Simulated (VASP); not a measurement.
Input of a VASP 6.6.1 run:

File INCAR:

```
  GGA = CA
  ISMEAR = 0
  SIGMA = 0.03
  LWAVE = False
  LCHARG = False
  ISIF = 0
  PREC = Accurate
  LASPH = True
  LREAL = Auto
  ALGO = Normal
  EDIFF = 1E-6
  NELM = 120
  GGA_COMPAT = False
  ENCUT = 520
  EFERMI = MIDGAP
  NELMDL = -8
  ROPT = -0.00025 -0.00025
```

KPOINTS

```
k-points
0
Gamma
  1 1 1
```

The input POSCAR:

```
HF
1.0
   10.0000000000      0.0000000000      0.0000000000
    0.0000000000     10.0000000000      0.0000000000
    0.0000000000      0.0000000000     10.0000000000
F H
1 1
Direct
    0.4623000000      0.5165600000      0.4837600000
    0.5403000000      0.4876400000      0.5230400000
```

Potentials or basis: VASP PAW LDA potentials, release 64 (F, H).

The run is started by

```bash
$ cat potpaw_LDA.64/F/POTCAR potpaw_LDA.64/H/POTCAR > POTCAR
$ mpirun -np 1 vasp_gam > vasp.out
```

Q: Estimate the gap between the frontier levels.

A: 8.77 eV.

Q: Predict the largest force.

A: 1.237 eV/Å.

Forces on the atoms (eV/Å):
```
F   -1.048  0.389 -0.529
H    1.048 -0.389  0.529
```

The LDA single point behind this (2 atoms in its input) took 67 s on one MPI rank of Intel Xeon Platinum 8488C (Sapphire Rapids). The host was shared, so the time is rough.
